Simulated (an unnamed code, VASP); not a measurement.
# Two plane-wave programs on Bi

```xyz
2
Lattice="6.5138 0.0000 0.0000 0.0000 3.2694 0.0000 0.0000 0.0000 3.2905" Properties=species:S:1:pos:R:3 pbc="T T T"
Bi    1.6284    0.0000    1.4588
Bi    4.8853    0.0000    1.8317
```

Alike in both runs: functional PBE; k mesh 10 × 18 × 16; occupations gaussian, width 0.1 eV; no spin polarisation.

The unnamed code relaxed the structure, and its values are those at the end. VASP's run is a single point on that final structure, the one shown.

```csv
,VASP,unnamed code
version,VASP 6.6.1,unnamed code
potentials or method,"VASP PAW PBE potentials, release 64 (Bi_d)","scalar-relativistic, plane waves, PAW"
plane-wave cutoff (eV),520,420
valence electrons in the cell,30,30
```

```tsv
	VASP	unnamed code	unnamed code less VASP
gap on the k mesh at the Fermi level (eV)	none	none	-
pressure (GPa)	0.0	0.0	+0.05
```

A gap of «none» marks a metal or a gap that the smearing closes.

Spin-orbit coupling is off throughout.

Run times:

|  | unnamed code | VASP |
| --- | --- | --- |
| wall time | 163 s | not given |
| run on | 1 thread | 1 core |
| processor | Intel Xeon 6975P-C (Granite Rapids) | AMD EPYC 7R13 (Zen 3) |
| launch command | `dft run input.yaml --threads 1 --pin off --max-ram 2560MiB --backend cpu --events-out ev --progress --plain --runs-dir out` | `mpirun -np 1 vasp_std > vasp.out` |

Each time is that of a single run on a host shared with other jobs, which can slow it. The unnamed code's time covers its whole relaxation, of 9 steps. The unnamed code was a development build.
